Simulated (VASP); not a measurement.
# GaAs (Imm2) in VASP: single point with PBEsol

Aim: the single point of GaAs with PBEsol.

Program: VASP 6.6.1. These are calculated values, not measurements. Logs are shortened: lines on timing, memory, paths and dates and some standing lists are left out, and cuts for length are marked.

## Step 1: The cell of the first run

The structure is orthorhombic, space group Imm2 (No. 44). The conventional cell has a = 3.998 Å, b = 4.012 Å, c = 5.674 Å, α = 90.00°, β = 90.00°, γ = 90.00°. Ga (site symmetry mm2) has 4 As at 2.45 to 2.46 Å within 3.2 Å. Within 3.2 Å of As (site symmetry mm2) lie 4 Ga at 2.45 to 2.46 Å.

## Step 2: Single point, PBEsol

File INCAR:

```
SYSTEM = GaAs
ALGO     = Normal         ! electronic algorithm
EDIFF    = 1E-6           ! SCF threshold, eV
ENCUT    = 400            ! plane-wave cutoff, eV
GGA      = PS             ! functional
GGA_COMPAT= .FALSE.      
ISIF     = 2              ! what is computed and relaxed
ISMEAR   = -1             ! smearing method
LASPH    = .TRUE.         ! aspherical terms in the spheres
LCHARG   = .FALSE.        ! write CHGCAR
LREAL    = .FALSE.        ! projectors in reciprocal space
LWAVE    = .FALSE.        ! write WAVECAR
NBANDS   = 26             ! bands
NELM     = 120            ! most SCF steps
PREC     = Accurate       ! precision mode
SIGMA    = 0.05           ! smearing width, eV
```

File KPOINTS:

```
k-points
0
G
  6 4 6
  0 0 0
```

File POSCAR:

```
GaAs
1.0
    2.8370490000     -2.8370490000      0.0000000000
    0.0000000000      0.0000000000      5.6740990000
   -2.8267240265     -2.8267240265      0.0000000000
Ga As
2 2
Direct
    0.0000000000      0.9997510000      0.0000000000
    0.5000000000      0.4997510000      0.5000000000
    0.0000000000      0.2502490000      0.5000000000
    0.5000000000      0.7502490000      0.0000000000
```

Potentials or basis: VASP PAW PBE potentials, release 64 (Ga_d, As).

The run is started by

```sh
$ cat potpaw_PBE.64/Ga_d/POTCAR potpaw_PBE.64/As/POTCAR > POTCAR
$ mpirun -np 1 vasp_std > vasp.out
```

OUTCAR:

```text
SYSTEM = GaAs
   EDIFF = 1E-6
   ENCUT = 400
   GGA = PS
   ISIF = 2
   ISMEAR = -1
   LASPH = .TRUE.
   LREAL = .FALSE.
   NELM = 120
   PREC = Accurate

 ion  position               nearest neighbor table
   1  0.000  1.000  0.000-   3 2.45   3 2.45   4 2.46   4 2.46
   2  0.500  0.500  0.500-   4 2.45   4 2.45   3 2.46   3 2.46
   3  0.000  0.250  0.500-   1 2.45   1 2.45   2 2.46   2 2.46
   4  0.500  0.750  0.000-   2 2.45   2 2.45   1 2.46   1 2.46

  LATTYP: Found a simple orthorhombic cell.
 ALAT       =     3.9975914554
 B/A-ratio  =     1.0036526288
 C/A-ratio  =     1.4193794097

  Lattice vectors:

 A1 = (  -2.8267240265,  -2.8267240265,   0.0000000000)
 A2 = (   2.8370490000,  -2.8370490000,   0.0000000000)
 A3 = (   0.0000000000,   0.0000000000,   5.6740990000)

Analysis of symmetry for initial positions (statically):
=====================================================================
 Subroutine PRICEL returns following result:

  LATTYP: Found a body centered orthorhombic cell.
 ALAT       =     3.9975914554
 B/A-ratio  =     1.0036526288
 C/A-ratio  =     1.4193794097

  Lattice vectors:

 A1 = (  -0.0051624867,   2.8318865132,  -2.8370495000)
 A2 = (   0.0051624867,  -2.8318865132,  -2.8370495000)
 A3 = (  -2.8318865132,   0.0051624867,   2.8370495000)

   2 primitive cells build up your supercell.

 Routine SETGRP: Setting up the symmetry group for a
 simple orthorhombic supercell.

 Subroutine GETGRP returns: Found  4 space group operations
 (whereof  4 operations were pure point group operations)
 out of a pool of  8 trial point group operations.

The static configuration has the point symmetry C_2v.

Analysis of symmetry for dynamics (positions and initial velocities):
=====================================================================
 Subroutine PRICEL returns following result:

  LATTYP: Found a body centered orthorhombic cell.
 ALAT       =     3.9975914554
 B/A-ratio  =     1.0036526288
 C/A-ratio  =     1.4193794097

  Lattice vectors:

 A1 = (  -0.0051624867,   2.8318865132,  -2.8370495000)
 A2 = (   0.0051624867,  -2.8318865132,  -2.8370495000)
 A3 = (  -2.8318865132,   0.0051624867,   2.8370495000)

   2 primitive cells build up your supercell.

 Routine SETGRP: Setting up the symmetry group for a
 simple orthorhombic supercell.

 Subroutine GETGRP returns: Found  4 space group operations
 (whereof  4 operations were pure point group operations)
[... 99 lines left out ...]
   LASPH  =      T    aspherical Exc in radial PAW
   ENCUT  =  400.0 eV  29.40 Ry    5.42 a.u.   6.54  9.25  6.52*2*pi/ulx,y,z
   NELM   =    120;   NELMIN=  2; NELMDL= -5     # of ELM steps
   EDIFF  = 0.1E-05   stopping-criterion for ELM
   LREAL  =      F    real-space projection
   EDIFFG = 0.1E-04   stopping-criterion for IOM
   NSW    =      0    number of steps for IOM
   IBRION =     -1    ionic relax: 0-MD 1-quasi-New 2-CG
   NFREE  =      0    steps in history (QN), initial steepest desc. (CG)
   ISIF   =      2    stress and relaxation
   ISYM   =      2    0-nonsym 1-usesym 2-fastsym
   POTIM  = 0.5000    time-step for ionic-motion
   TEBEG  =    0.0;   TEEND  =   0.0 temperature during run
   PSTRESS=    0.0 pullay stress
   NELECT =      36.0000    total number of electrons
   NUPDOWN=      -1.0000    fix difference up-down
   EMIN   =  10.00;   EMAX   =-10.00  energy-range for DOS
   EFERMI =   0.00;   METHOD = LEGACY
   ISMEAR =    -1;   SIGMA  =   0.05  broadening in eV -4-tet -1-fermi 0-gaus
   EFERMI_NEDOS =   21; number of points for ismear=-14 and -15
   IALGO  =     38    algorithm
   IMIX   =      4    mixing-type and parameters
     AMIX     =   0.40;   BMIX     =  1.00
     AMIX_MAG =   1.60;   BMIX_MAG =  1.00
  volume/ion in A,a.u.               =      22.75       153.54
  Fermi-wavevector in a.u.,A,eV,Ry     =   1.201757  2.270991 19.649800  1.444220
  Thomas-Fermi vector in A             =   2.337557
   LORBIT       =      0    0 simple, 1 ext, 2 COOP (PROOUT), +10 PAW based schemes
   GGA     = PS    functional components
   LHFCALC =     F    Hartree Fock is set to
   AEXX    =    0.0000 exact exchange contribution
   IVDW    =     0    specifies the selected vdW correction
   LEPSILON=     F    determine dielectric tensor
   LRPA    =     F    only Hartree local field effects (RPA)
 non-spin polarized calculation
  energy-cutoff  :      400.00
  volume of cell :       91.01
 maximum number of plane-waves:      1675
 NGX is ok and might be reduce to    28
   NGX = 13   NGY = 19   NGZ = 13

 number of electron      36.0000030 magnetization

 Free energy of the ion-electron system (eV)
  ---------------------------------------------------
  ext. energy  EPLUGINS =         0.00000000
  ---------------------------------------------------
  free energy    TOTEN  =       -18.16293029 eV

  energy without entropy =      -18.16269117  energy(sigma->0) =      -18.16281073

 E-fermi :   3.9731     XC(G=0):  -9.7398

 val. band max:        3.7584535509   @ k =   0.0000   0.0000   0.0000
 cond. band min:       4.1411218896   @ k =   0.0000   0.0000   0.0000
 fundamental gap:      0.3826683386
 Fermi energy:         3.9731067360

 k-point     1 :       0.0000    0.0000    0.0000
  band No.  band energies     occupation
      1     -11.1336      2.00000
      2     -11.0242      2.00000
      3     -11.0241      2.00000
      4     -11.0237      2.00000
      5     -10.9755      2.00000
      6     -10.9750      2.00000
[... 685 lines left out ...]
     25      11.6639      0.00000
     26      11.6639      0.00000

 [... further k-points ...]

------------------------ aborting loop because EDIFF is reached ----------------------------------------

  FORCE on cell =-STRESS in cart. coord.  units (eV):
  Direction    XX          YY          ZZ          XY          YZ          ZX
  --------------------------------------------------------------------------------------
  -------------------------------------------------------------------------------------
  Total       -0.1551884     -0.1551884     -0.3500665      0.1153974      0.0000000      0.0000000
  in kB       -2.7320750     -2.7320750     -6.1628841      2.0315592      0.0000000      0.0000000
  external PRESSURE =      -3.8756780 kB  Pullay stress =       0.0000000 kB

 VOLUME and BASIS-vectors are now :
 -----------------------------------------------------------------------------
  energy-cutoff  :      400.00
  volume of cell :       91.01
      direct lattice vectors                 reciprocal lattice vectors
     2.837049000 -2.837049000  0.000000000     0.176239466 -0.176239466  0.000000000
     0.000000000  0.000000000  5.674099000     0.000000000  0.000000000  0.176239435
    -2.826724026 -2.826724026  0.000000000    -0.176883203 -0.176883203  0.000000000

 POSITION                                       TOTAL-FORCE (eV/Angst)
 -----------------------------------------------------------------------------------
      0.00000      0.00000      5.67269        -0.000000     -0.000000     -0.000303
      0.00516     -2.83189      2.83564         0.000000      0.000000     -0.000303
     -1.41336     -1.41336      1.41994         0.000000      0.000000      0.000303
      1.41852     -1.41852      4.25699         0.000000      0.000000      0.000303
 -----------------------------------------------------------------------------------
    total drift:                                0.000003      0.000003      0.000355

  FREE ENERGIE OF THE ION-ELECTRON SYSTEM (eV)
  ---------------------------------------------------
  free  energy   TOTEN  =       -18.1629302876 eV

  energy  without entropy=      -18.1626911677  energy(sigma->0) =      -18.16281073
```

OSZICAR:

```text
N       E                     dE             d eps       ncg     rms          rms(c)
DAV:   1     0.211700535669E+03    0.21170E+03   -0.15061E+04  2552   0.165E+03
DAV:   2     0.606108022744E+01   -0.20564E+03   -0.19797E+03  2722   0.370E+02
DAV:   3    -0.178616660015E+02   -0.23923E+02   -0.23690E+02  3124   0.110E+02
DAV:   4    -0.185447195616E+02   -0.68305E+00   -0.68127E+00  2816   0.194E+01
DAV:   5    -0.185596856234E+02   -0.14966E-01   -0.14956E-01  3118   0.273E+00    0.413E+00
DAV:   6    -0.182255866233E+02    0.33410E+00   -0.50255E-01  3590   0.111E+01    0.235E+00
DAV:   7    -0.181653099517E+02    0.60277E-01   -0.21808E-01  3310   0.290E+00    0.742E-01
DAV:   8    -0.181627520610E+02    0.25579E-02   -0.36320E-02  3050   0.233E+00    0.177E-01
DAV:   9    -0.181628506588E+02   -0.98598E-04   -0.44420E-03  3070   0.107E+00    0.611E-02
DAV:  10    -0.181628743718E+02   -0.23713E-04   -0.55828E-04  2930   0.213E-01    0.284E-02
DAV:  11    -0.181629301630E+02   -0.55791E-04   -0.12814E-04  3088   0.752E-02    0.114E-02
DAV:  12    -0.181629294657E+02    0.69727E-06   -0.11303E-05  2736   0.277E-02    0.769E-03
DAV:  13    -0.181629302876E+02   -0.82194E-06   -0.63156E-06  2590   0.970E-03
   1 F= -.18162930E+02 E0= -.18162811E+02  d E =-.239120E-03
```

stdout:

```text
POSCAR found type information on POSCAR GaAs
 POSCAR found :  2 types and       4 ions
 scaLAPACK will be used
 -----------------------------------------------------------------------------
|                                                                             |
|                                                                             |
|     You enforced a specific xc type in the INCAR file but a different       |
|     I HOPE YOU KNOW WHAT YOU ARE DOING!                                     |
|                                                                             |
 -----------------------------------------------------------------------------

 LDA part: xc-table for (Slater+PW92), standard interpolation
 POSCAR, INCAR and KPOINTS ok, starting setup
 FFT: planning ... GRIDC
 FFT: planning ... GRID_SOFT
 FFT: planning ... GRID
 WAVECAR not read
 entering main loop
```

Wall time 96 s (1 thread of Intel Xeon 8481C, shared host); peak memory 0.21 GiB.

Results:

```
Free energy            : -18.1629 eV
Pressure               : -0.4 GPa
Band gap on the k mesh : 0.38 eV
```

Stress tensor (GPa, compression positive):
```
-0.27  0.20  0.00
 0.20 -0.27  0.00
 0.00  0.00 -0.62
```

Caveat: semilocal functionals underestimate gaps, and a narrow one can read as zero; the PAW data sets were made with another functional, which shifts forces and pressure a little. A k mesh can miss the band edges.
